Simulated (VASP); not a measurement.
# Ga2AsP in VASP: notebook, part 2 of 2

VASP 6.6.1. The steps go on from the part before.

### 3 Single point, r2SCAN (uniaxial x strain +3.0%)

Input file POSCAR:

```
Ga2AsP
1.0
    4.0504472395      0.0000000000      0.0000000000
    0.0000000000      3.9313280010      0.0000000000
    0.0000000000      0.0000000000      5.5531814462
P Ga As
1 2 1
Direct
    0.0000000000      0.0000000000      0.0016087595
    0.0000000000      0.5000000000      0.7566139500
    0.5000000000      0.0000000000      0.2397933275
    0.5000000000      0.5000000000      0.5019839630
```

Input file INCAR.step1:

```
SYSTEM = Ga2AsP
  ALGO = Normal
  EDIFF = 1E-4
  ENCUT = 520
  GGA = PE
  ISMEAR = 0
  LASPH = .True.
  LCHARG = .False.
  LREAL = .False.
  LWAVE = .True.
  NBANDS = 26
  NELM = 100
  PREC = Accurate
  SIGMA = 0.01
```

Input file INCAR.step2:

```
SYSTEM = Ga2AsP
  ALGO = Normal
  EDIFF = 1E-6
  ENCUT = 520
  ISIF = 2
  ISMEAR = 0
  ISTART = 1
  LASPH = .True.
  LCHARG = .True.
  LELF = .True.
  LMIXTAU = .True.
  LREAL = .False.
  LVHAR = .True.
  LWAVE = .False.
  METAGGA = R2SCAN
  NBANDS = 26
  NELM = 100
  PREC = Accurate
  SIGMA = 0.01
```

Input file KPOINTS:

```
k-points
0
Gamma
  6 6 6
  0 0 0
```

Potentials or basis: VASP PAW PBE potentials, release 64 (P, Ga_d, As).

Run with:

```
> cat potpaw_PBE.64/P/POTCAR potpaw_PBE.64/Ga_d/POTCAR potpaw_PBE.64/As/POTCAR > POTCAR
> cp INCAR.step1 INCAR
> mpirun -np 1 vasp_std > vasp.out
> cp INCAR.step2 INCAR
> mpirun -np 1 vasp_std > vasp.out
```

OUTCAR:

```text
SYSTEM = Ga2AsP
   EDIFF = 1E-6
   ENCUT = 520
   ISIF = 2
   ISMEAR = 0
   ISTART = 1
   LASPH = .True.
   LREAL = .False.
   METAGGA = R2SCAN
   NELM = 100
   PREC = Accurate

 ion  position               nearest neighbor table
   1  0.000  0.000  0.002-   2 2.39   2 2.39   3 2.42   3 2.42
   2  0.000  0.500  0.757-   1 2.39   1 2.39   4 2.47   4 2.47
   3  0.500  0.000  0.240-   1 2.42   1 2.42   4 2.45   4 2.45
   4  0.500  0.500  0.502-   3 2.45   3 2.45   2 2.47   2 2.47

  LATTYP: Found a simple orthorhombic cell.
 ALAT       =     3.9313280010
 B/A-ratio  =     1.0303000000
 C/A-ratio  =     1.4125459501

  Lattice vectors:

 A1 = (   0.0000000000,  -3.9313280010,   0.0000000000)
 A2 = (   4.0504472395,   0.0000000000,   0.0000000000)
 A3 = (   0.0000000000,   0.0000000000,   5.5531814462)

Analysis of symmetry for initial positions (statically):
=====================================================================
 Subroutine PRICEL returns:
 Original cell was already a primitive cell.

 Routine SETGRP: Setting up the symmetry group for a
 simple orthorhombic supercell.

 Subroutine GETGRP returns: Found  4 space group operations
 (whereof  4 operations were pure point group operations)
 out of a pool of  8 trial point group operations.

The static configuration has the point symmetry C_2v.

Analysis of symmetry for dynamics (positions and initial velocities):
=====================================================================
 Subroutine PRICEL returns:
 Original cell was already a primitive cell.

 Routine SETGRP: Setting up the symmetry group for a
 simple orthorhombic supercell.

 Subroutine GETGRP returns: Found  4 space group operations
 (whereof  4 operations were pure point group operations)
 out of a pool of  8 trial point group operations.

The dynamic configuration has the point symmetry C_2v.

 Subroutine INISYM returns: Found  4 space group operations
 (whereof  4 operations are pure point group operations),
 and found     1 'primitive' translations

----------------------------------------------------------------------------------------

                                     Primitive cell

  volume of cell :      88.4268

  direct lattice vectors                    reciprocal lattice vectors
     4.050447240  0.000000000  0.000000000     0.246886317  0.000000000  0.000000000
     0.000000000  3.931328001  0.000000000     0.000000000  0.254366972  0.000000000
     0.000000000  0.000000000  5.553181446     0.000000000  0.000000000  0.180076954

  length of vectors
     4.050447240  3.931328001  5.553181446     0.246886317  0.254366972  0.180076954

  position of ions in fractional coordinates (direct lattice)
     0.000000000  0.000000000  0.001608760
     0.000000000  0.500000000  0.756613950
     0.500000000  0.000000000  0.239793328
     0.500000000  0.500000000  0.501983963

  ion indices of the primitive-cell ions
   primitive index   ion index
                 1           1
                 2           2
                 3           3
                 4           4

----------------------------------------------------------------------------------------

 KPOINTS: k-points

Automatic generation of k-mesh.
 Grid dimensions read from file:
 generate k-points for:    6    6    6

 Generating k-lattice:

  Cartesian coordinates                     Fractional coordinates (reciprocal lattice)
     0.041147719  0.000000000  0.000000000     0.166666667  0.000000000  0.000000000
     0.000000000  0.042394495  0.000000000     0.000000000  0.166666667  0.000000000
     0.000000000  0.000000000  0.030012826     0.000000000  0.000000000  0.166666667

  Length of vectors
     0.041147719  0.042394495  0.030012826

  Shift w.r.t. Gamma in fractional coordinates (k-lattice)
     0.000000000  0.000000000  0.000000000

 Subroutine IBZKPT returns following result:
 ===========================================

 Found     64 irreducible k-points:

 Following reciprocal coordinates:
            Coordinates               Weight
  0.000000  0.000000  0.000000      1.000000
  0.166667  0.000000  0.000000      2.000000
  0.333333  0.000000  0.000000      2.000000
  0.500000  0.000000  0.000000      1.000000
  0.000000  0.166667  0.000000      2.000000
  0.166667  0.166667  0.000000      4.000000
[... 16 lines left out ...]
  0.333333  0.166667  0.166667      8.000000
  0.500000  0.166667  0.166667      4.000000
 [... further k-points ...]
   k-points           NKPTS =     64   k-points in BZ     NKDIM =     64   number of bands    NBANDS=     26
   number of dos      NEDOS =    301   number of ions     NIONS =      4
   total plane-waves  NPLWV =  37800
   dimension x,y,z NGX =    30 NGY =   30 NGZ =   42
   dimension x,y,z NGXF=    60 NGYF=   60 NGZF=   84
   ions per type =               1   2   1
   NGX,Y,Z   is equivalent  to a cutoff of  12.31, 12.69, 12.57 a.u.
   NGXF,Y,Z  is equivalent  to a cutoff of  24.63, 25.37, 25.15 a.u.
 SYSTEM =  Ga2AsP
   PREC   = accura    normal or accurate (medium, high low for compatibility)
   ISTART =      1    job   : 0-new  1-cont  2-samecut
   ICHARG =      0    charge: 1-file 2-atom 10-const
   ISPIN  =      1    spin polarized calculation?
   LNONCOLLINEAR =      F non collinear calculations
   LSORBIT =      F    spin-orbit coupling
   LASPH  =      T    aspherical Exc in radial PAW
   ENCUT  =  520.0 eV  38.22 Ry    6.18 a.u.   7.53  7.31 10.33*2*pi/ulx,y,z
   NELM   =    100;   NELMIN=  2; NELMDL=  0     # of ELM steps
   EDIFF  = 0.1E-05   stopping-criterion for ELM
   LREAL  =      F    real-space projection
   EDIFFG = 0.1E-04   stopping-criterion for IOM
   NSW    =      0    number of steps for IOM
   IBRION =     -1    ionic relax: 0-MD 1-quasi-New 2-CG
   NFREE  =      0    steps in history (QN), initial steepest desc. (CG)
   ISIF   =      2    stress and relaxation
   ISYM   =      2    0-nonsym 1-usesym 2-fastsym
   POTIM  = 0.5000    time-step for ionic-motion
   TEBEG  =    0.0;   TEEND  =   0.0 temperature during run
   PSTRESS=    0.0 pullay stress
   NELECT =      36.0000    total number of electrons
   NUPDOWN=      -1.0000    fix difference up-down
   EMIN   =  10.00;   EMAX   =-10.00  energy-range for DOS
   EFERMI =   0.00;   METHOD = LEGACY
   ISMEAR =     0;   SIGMA  =   0.01  broadening in eV -4-tet -1-fermi 0-gaus
   EFERMI_NEDOS =   21; number of points for ismear=-14 and -15
   IALGO  =     38    algorithm
   IMIX   =      4    mixing-type and parameters
     AMIX     =   0.40;   BMIX     =  1.00
     AMIX_MAG =   1.60;   BMIX_MAG =  1.00
  volume/ion in A,a.u.               =      22.11       149.18
  Fermi-wavevector in a.u.,A,eV,Ry     =   1.213336  2.292872 20.030271  1.472183
  Thomas-Fermi vector in A             =   2.348791
   LORBIT       =      0    0 simple, 1 ext, 2 COOP (PROOUT), +10 PAW based schemes
   METAGGA = R2SCAN    functional components
   LHFCALC =     F    Hartree Fock is set to
   AEXX    =    0.0000 exact exchange contribution
   IVDW    =     0    specifies the selected vdW correction
   LEPSILON=     F    determine dielectric tensor
   LRPA    =     F    only Hartree local field effects (RPA)
 non-spin polarized calculation
 Gauss-broadening in eV      SIGMA  =   0.01
  energy-cutoff  :      520.00
  volume of cell :       88.43
 maximum number of plane-waves:      2421
   NGX = 15   NGY = 15   NGZ = 21

 number of electron      36.0000002 magnetization

 Free energy of the ion-electron system (eV)
  ---------------------------------------------------
  ext. energy  EPLUGINS =         0.00000000
  ---------------------------------------------------
  free energy    TOTEN  =       -48.43976979 eV

  energy without entropy =      -48.43976979  energy(sigma->0) =      -48.43976979

 E-fermi :   3.9045     XC(G=0): -10.2437

 val. band max:        3.8420908510   @ k =   0.0000   0.0000   0.0000
 cond. band min:       5.0534240515   @ k =   0.0000   0.0000   0.0000
 fundamental gap:      1.2113332004
 Fermi energy:         3.9044781835

 k-point     1 :       0.0000    0.0000    0.0000
  band No.  band energies     occupation
      1     -11.4425      2.00000
      2     -11.3343      2.00000
      3     -11.3312      2.00000
      4     -11.3278      2.00000
      5     -11.2804      2.00000
      6     -11.2735      2.00000
[... 18 lines left out ...]
     25      12.4259      0.00000
     26      13.8371      0.00000
[... 644 lines left out ...]
      4     -11.3004      2.00000
      5     -11.3002      2.00000
      6     -11.2900      2.00000
[... 18 lines left out ...]
     25      11.2520      0.00000
     26      11.3512      0.00000

 [... further k-points ...]
[... 5 lines left out ...]
  --------------------------------------------------------------------------------------
  -------------------------------------------------------------------------------------
  Total       -2.4229444     -0.3729360     -0.8201967      0.0000000      0.0000000      0.0000000
  in kB      -43.9005448     -6.7571059    -14.8608788      0.0000000      0.0000000      0.0000000
  external PRESSURE =     -21.8395098 kB  Pullay stress =       0.0000000 kB

 VOLUME and BASIS-vectors are now :
 -----------------------------------------------------------------------------
  energy-cutoff  :      520.00
  volume of cell :       88.43
      direct lattice vectors                 reciprocal lattice vectors
     4.050447240  0.000000000  0.000000000     0.246886317  0.000000000  0.000000000
     0.000000000  3.931328001  0.000000000     0.000000000  0.254366972  0.000000000
     0.000000000  0.000000000  5.553181446     0.000000000  0.000000000  0.180076954

 POSITION                                       TOTAL-FORCE (eV/Angst)
 -----------------------------------------------------------------------------------
      0.00000      0.00000      0.00893         0.000000      0.000000      0.002691
      0.00000      1.96566      4.20161         0.000000      0.000000      0.012860
      2.02522      0.00000      1.33162         0.000000      0.000000     -0.015934
      2.02522      1.96566      2.78761         0.000000      0.000000      0.000383
 -----------------------------------------------------------------------------------
    total drift:                                0.000000      0.000000     -0.008849

  FREE ENERGIE OF THE ION-ELECTRON SYSTEM (eV)
  ---------------------------------------------------
  free  energy   TOTEN  =       -48.4397697891 eV

  energy  without entropy=      -48.4397697891  energy(sigma->0) =      -48.43976979
```

Wall time 6.3 min (1 thread of Intel Xeon Platinum 8488C (Sapphire Rapids), shared host); peak memory 0.29 GiB.

Results:

```yaml
Free_energy: -48.4398 eV
Pressure: -2.2 GPa
Largest_force: 0.016 eV/Å
Band_gap_on_the_k_mesh: 1.21 eV
```

Forces on the atoms (eV/Å):
```
P    0.000  0.000  0.003
Ga   0.000  0.000  0.013
Ga   0.000  0.000 -0.016
As   0.000  0.000  0.000
```

Levels at points of the mesh, in eV from the valence-band top:
```csv
k point,band 16,band 17,band 18,band 19,band 20,band 21
"(0.00, 0.00, 0.00)",-0.21,-0.06,0.00,1.21,1.56,2.00
"(0.50, 0.00, 0.00)",-3.37,-1.55,-0.99,3.01,3.51,5.91
"(0.00, 0.50, 0.00)",-3.33,-1.74,-1.22,2.62,3.08,5.77
"(0.50, 0.50, 0.00)",-2.72,-2.72,-2.63,1.58,1.99,2.00
"(0.00, 0.00, 0.50)",-1.94,-1.73,-1.41,1.95,2.36,3.65
"(0.50, 0.00, 0.50)",-1.15,-1.11,-0.88,1.62,1.64,4.78
"(0.00, 0.50, 0.50)",-1.22,-1.18,-1.12,1.31,1.33,4.65
"(0.50, 0.50, 0.50)",-3.61,-3.45,-3.42,4.99,4.99,5.03
```

Caveat: the cell differs from its parent crystal (uniaxial x strain +3.0%); the PAW data sets were made with another functional, which shifts forces and pressure a little.
